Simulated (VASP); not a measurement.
A run of VASP 6.6.1 is set up as follows.

File INCAR:

```
SYSTEM = Si
  PREC = Accurate
  ENCUT = 450
  EDIFF = 1E-7
  ISMEAR = 0
  SIGMA = 0.02
  LREAL = .False.
  LASPH = .True.
  NELM = 120
  ALGO = Normal
  ISIF = 2
  LWAVE = .False.
  LCHARG = .False.
  GGA = PS
  IBRION = 2
  NSW = 60
  EDIFFG = -0.002
  GGA_COMPAT = .False.
  NELMIN = 4
```

File KPOINTS:

```
regular mesh
0
Gamma
  10 10 10
  0 0 0
```

Contents of POSCAR:

```
Si
1.0
    0.0217338523      2.7112980716      2.6895642193
    2.7112980716      0.0217338523      2.6895642193
    2.7330319238      2.7330319238      0.0000000000
Si
2
Direct
    0.0000000000      0.0000000000      0.0000000000
    0.2500000000      0.2500000000      0.2500000000
```

Potentials or basis: VASP PAW PBE potentials, release 64 (Si).

Launch:

```console
$ cat potpaw_PBE.64/Si/POTCAR > POTCAR
$ mpirun -np 1 vasp_std > vasp.out
```

**Question.** What does it give for the band gap on the k mesh?

**Answer.** 0.32 eV (least direct gap 2.38 eV).

**Question.** What does it give for the energy gained by relaxing?

**Answer.** 0.5 meV/atom.

Step by step:
```
step  energy change (eV)  largest force (eV/Å)  pressure (GPa)
   1              0.0000                0.1696            1.51
   2             -0.0009                0.0550            1.48
   3             -0.0010                0.0001            1.48
```

Caveat: the cell differs from its parent crystal (strained cell); the PAW data sets were made with another functional, which shifts forces and pressure a little. A k mesh can miss the band edges.

The PBEsol relaxation behind this (2 atoms in its input) needed 64 s on one MPI rank of Intel Xeon 8259CL. The host was shared with other jobs.
